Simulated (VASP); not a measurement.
Wanted: the native input for a VASP 6.6.1 run.

```yaml
Task: single point
Functional: PBEsol
Dispersion: D3(BJ)
Potentials_or_basis: VASP PAW PBE potentials, release 64 (S, W_sv, Se)
Cutoff: 400 eV
k_mesh: 12 × 12 × 1
Occupations: gaussian, width 0.04 eV
Spin: no spin polarisation
Dipole_correction: yes
Further_INCAR_settings: ALGO = Normal; EDIFF = 1e-06; NBANDS = 20; NELMDL = -8
```

The structure of WSeS (v_hb.b) lies in POSCAR:

```
WSeS
1.0
    3.1813366854      0.0000000000      0.0000000000
   -1.5906683427      2.7551183875      0.0000000000
    0.0000000000      0.0000000000     24.6000000000
S W Se
1 1 1
Direct
    0.0000000000      0.0000000000      0.5577431944
    0.3333333333      0.6666666667      0.6201425059
    0.0000000000      0.0000000000      0.6897745053
```

These files were run (other wordings do the same):

INCAR

```
  ALGO = Normal
  DIPOL = 0.5 0.5 0.623
  EDIFF = 1E-6
  ENCUT = 400
  GGA = PS
  GGA_COMPAT = False
  IDIPOL = 3
  ISIF = 2
  ISMEAR = 0
  IVDW = 12
  LASPH = True
  LCHARG = False
  LDIPOL = True
  LREAL = False
  LWAVE = False
  NBANDS = 20
  NELM = 120
  NELMDL = -8
  PREC = Accurate
  SIGMA = 0.04
```

KPOINTS

```
k-points
0
Gamma
  12 12 1
```

Potentials or basis: VASP PAW PBE potentials, release 64 (S, W_sv, Se).

The run is started by

```bash
$ cat potpaw_PBE.64/S/POTCAR potpaw_PBE.64/W_sv/POTCAR potpaw_PBE.64/Se/POTCAR > POTCAR
$ mpirun -np 1 vasp_std > vasp.out
```

It gave:

```
Largest force              : 0.118 eV/Å
Band gap on the k mesh     : 1.80 eV, indirect (least direct gap 1.94 eV)
Dispersion energy per atom : -0.273 eV
```

Caveat: the PAW data sets were made with another functional, which shifts forces and pressure a little; spin-orbit coupling is left out, which moves the levels of the heavy elements.

Run time: 83 s on 1 thread of AMD EPYC 9R45 96-Core Processor (Zen 5), on a shared host, peak memory 0.29 GiB.
